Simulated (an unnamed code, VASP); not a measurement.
**One calculation of Be2CdO3, two programs**

```
Be Cd O
1.0
     3.68469   -3.85868   -1.12366
     3.68469    3.85868   -1.12366
    -1.37660    0.00000    2.45015
Be Cd O
2 1 3
Direct
  0.64344 0.35656 0.00000
  0.35656 0.64344 0.00000
  0.00000 0.00000 0.00000
  0.00000 0.50000 0.50000
  0.50000 0.00000 0.50000
  0.50000 0.50000 0.50000
```

Change from the starting cell: species swapped into the ErB2Ir3 type (C2/m, No. 12).

Alike in both runs: functional PBE; k mesh 4 × 4 × 6; occupations gaussian, width 0.1 eV; no spin polarisation.

The unnamed code relaxed the structure, and its values are those at the end. VASP's run is a single point on that final structure, the one shown.

|  | VASP | unnamed code |
| --- | --- | --- |
| version | VASP 6.6.1 | unnamed code |
| potentials or method | VASP PAW PBE potentials, release 64 (Be, Cd, O) | scalar-relativistic, plane waves, PAW |
| plane-wave cutoff (eV) | 520 | 420 |
| valence electrons in the cell | 34 | 42 |

```csv
,VASP,unnamed code,unnamed code less VASP
gap on the k mesh at the Fermi level (eV),none,none,-
pressure (GPa),0.7,0.1,-0.65
rms of the force components (eV/Å),0.004,0.001,-0.0024
```

A gap of «none» marks a metal or a gap that the smearing closes. With one functional, cell and mesh, what is left measures potentials, basis and numerics. VASP's potentials hold 34 valence electrons a cell and the unnamed code's 42, so a difference there can come from the potentials and not from the codes.

The k mesh is coarse, so the values compare programs but aren't converged.

Cost of the runs:

- unnamed code: 118 s of wall time on 1 thread of an Intel Xeon Platinum 8259CL (Skylake/Cascade Lake), started by `dft run input.yaml --threads 1 --pin off --max-ram 2560MiB --backend cpu --events-out ev --progress --plain --runs-dir out`.

Each time is that of a single run on a host shared with other jobs, which can slow it. The unnamed code's time covers its whole relaxation, of 28 steps. The unnamed code was a development build. These times show the scale of the cost.
